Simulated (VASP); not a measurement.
A run of VASP 6.6.1 is set up as follows.

The input INCAR:

```
PREC = Accurate
ENCUT = 520
EDIFF = 1E-6
ISMEAR = 1
SIGMA = 0.1
LREAL = Auto
LASPH = True
NELM = 120
ALGO = Normal
ISIF = 2
LWAVE = False
LCHARG = False
GGA = PE
NBANDS = 148
GGA_COMPAT = False
```

The input KPOINTS:

```
Automatic mesh
0
Gamma
  1 1 1
```

Contents of POSCAR:

```
Ti14N16O
1.0
   -4.2465873400      4.2465873400      4.2465873400
    4.2465873400     -4.2465873400      4.2465873400
    4.2465873400      4.2465873400     -4.2465873400
O Ti N
1 14 16
Direct
   -0.0568921538      0.1238144792      0.0915077141
    0.0202767524      0.2543120896      0.7674460076
   -0.0168782588      0.4838007170      0.4847042661
    0.0215847439      0.7410056000      0.2562301003
    0.2417875621     -0.0068662193      0.7604515677
    0.2714078171      0.2450943350      0.5218316080
    0.2420491839      0.7458166397     -0.0081275851
    0.5099382932     -0.0132427513      0.4672175187
    0.4808897914      0.2543428201      0.2491700783
    0.5057366841      0.5066394090      0.0192701794
    0.4740986912      0.7311350860      0.7153874998
    0.7659543392     -0.0070789784      0.2231487131
    0.7376259451      0.2282970824     -0.0396253477
    0.7633202241      0.5239209327      0.7659117168
    0.7606463123      0.7563405019      0.5142442213
    0.0029380062     -0.0031593604      0.5007107660
    0.0347773372      0.2681549698      0.3054771741
   -0.0053833816      0.4926524130     -0.0091641822
   -0.0024831704      0.7432018342      0.7437658164
    0.2555835811     -0.0033490422      0.2534369162
    0.2620528935      0.2461503594     -0.0116480590
    0.2518194998      0.4945712479      0.7490208597
    0.2482631147      0.7540038020      0.5062206021
    0.5048668091     -0.0055611714     -0.0064126787
    0.5054579897      0.2468460945      0.7517907309
    0.5069610790      0.4966509178      0.5071922058
    0.5165651438      0.7585408570      0.2443592741
    0.7289722905     -0.0087178238      0.7175553582
    0.7469581445      0.2440457283      0.4927510804
    0.7510743909      0.4921078581      0.2481729247
    0.7354039255      0.7230913329     -0.0059823331
```

Potentials or basis: VASP PAW PBE potentials, release 64 (O, Ti_sv, N).

Launch:

```bash
$ cat potpaw_PBE.64/O/POTCAR potpaw_PBE.64/Ti_sv/POTCAR potpaw_PBE.64/N/POTCAR > POTCAR
$ mpirun -np 1 vasp_gam > vasp.out
```

Problem. Predict the pressure.

Solution. 3.5 GPa.

Problem. What does it give for the largest force?

Solution. 0.322 eV/Å.

Forces in eV/Å, atoms in the order of the input:
```
O   -0.285 -0.147  0.033
Ti  -0.005 -0.012 -0.030
Ti  -0.001 -0.005  0.001
Ti   0.013 -0.048  0.002
Ti  -0.029  0.005  0.024
Ti   0.005 -0.006 -0.005
Ti  -0.007  0.036  0.015
Ti   0.006  0.005 -0.018
Ti  -0.023  0.006 -0.005
Ti  -0.010 -0.005  0.016
Ti   0.019  0.039  0.018
Ti  -0.001  0.011 -0.101
Ti   0.024 -0.023 -0.002
Ti  -0.007 -0.007 -0.005
Ti  -0.023 -0.034  0.000
N   -0.001 -0.006  0.002
N    0.243  0.172  0.071
N    0.004  0.024  0.001
N    0.019  0.009 -0.006
N    0.010 -0.018 -0.007
N    0.039  0.007 -0.022
N    0.003 -0.003  0.003
N   -0.015  0.000  0.009
N    0.017  0.003 -0.004
N   -0.001  0.006 -0.005
N   -0.008 -0.023  0.002
N    0.000 -0.004 -0.008
N    0.007  0.019 -0.007
N    0.017  0.001  0.013
N   -0.004  0.000  0.002
N   -0.006 -0.001  0.014
```

Caveat: the k points lie up to 1.05 Å⁻¹ apart, too coarse for converged energies, forces and pressures.

The PBE single point behind this (31 atoms in its input) took 6 min of wall time on one MPI rank of Intel Xeon 8259CL. The host was shared with other jobs, which can slow a run.
